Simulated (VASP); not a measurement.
## Mg3ZrN3: single point with PBE

The system is Mg3ZrN3.

```
Mg Zr N
1.0
     4.30301    0.00000    0.00000
     0.00000    4.30301    0.00000
     0.00000    0.00000    4.86415
Mg Zr N
3 1 3
Direct
  0.00000 0.00000 0.73733
  0.50000 0.00000 0.26898
  0.00000 0.50000 0.26898
  0.50000 0.50000 0.77298
  0.50000 0.00000 0.70886
  0.00000 0.50000 0.70886
  0.00000 0.00000 0.22041
```

The cell was generated, and may not be a known phase.

```
Program                : VASP 6.6.1
Task                   : single point
Functional             : PBE
Potentials or basis    : VASP PAW PBE potentials, release 64 (Mg, Zr_sv, N)
Cutoff                 : 600 eV
k mesh                 : 4 × 4 × 4
Occupations            : gaussian, width 0.1 eV
Spin                   : no spin polarisation
Dipole correction      : no
Further INCAR settings : ALGO = Normal; EDIFF = 1e-06; NBANDS = 26
```

The pressure is -0.3 GPa and the largest force is 0.368 eV/Å. The band gap on the k mesh is zero (an odd number of electrons rules out a gap without spin polarisation).

Forces on the atoms (eV/Å):
```
Mg   0.000  0.000  0.013
Mg   0.000  0.000  0.014
Mg   0.000  0.000  0.014
Zr   0.000  0.000 -0.368
N    0.000  0.000  0.156
N    0.000  0.000  0.156
N    0.000  0.000  0.016
```

Stress tensor (GPa, compression positive):
```
-0.51  0.00  0.00
 0.00 -0.51  0.00
 0.00  0.00  0.23
```

Levels at points of the mesh, in eV from the Fermi level:
```
           k point  band 12  band 13  band 14  band 15  band 16  band 17  band 18  band 19  band 20  band 21
(0.00, 0.00, 0.00)    -1.63    -1.29    -1.29    -0.40    -0.40     0.15     1.61     2.14     2.14     5.30
(0.50, 0.00, 0.00)    -2.50    -2.35    -1.37    -1.09    -0.44     0.22     2.08     2.27     4.27     4.77
(0.50, 0.50, 0.00)    -3.09    -2.68    -2.68    -1.64    -1.63    -0.22     3.68     3.68     4.82     5.30
(0.00, 0.00, 0.50)    -2.04    -1.97    -1.81    -0.46    -0.46     0.37     1.70     2.20     2.21     2.21
(0.50, 0.00, 0.50)    -2.97    -1.82    -1.42    -0.88    -0.29     1.30     1.59     1.69     3.35     4.38
(0.50, 0.50, 0.50)    -3.45    -0.80    -0.80    -0.59    -0.47    -0.22     1.36     3.52     3.52     4.77
```

Wall time 57 s on 1 thread of Intel(R) Xeon(R) Processor (Emerald Rapids), on a shared host, peak memory 0.24 GiB.

Caveat: the k points lie up to 0.37 Å⁻¹ apart, too coarse for converged energies and pressures of a metal; an odd number of electrons without spin polarisation forces a metal; a magnetic or distorted state may lie lower.
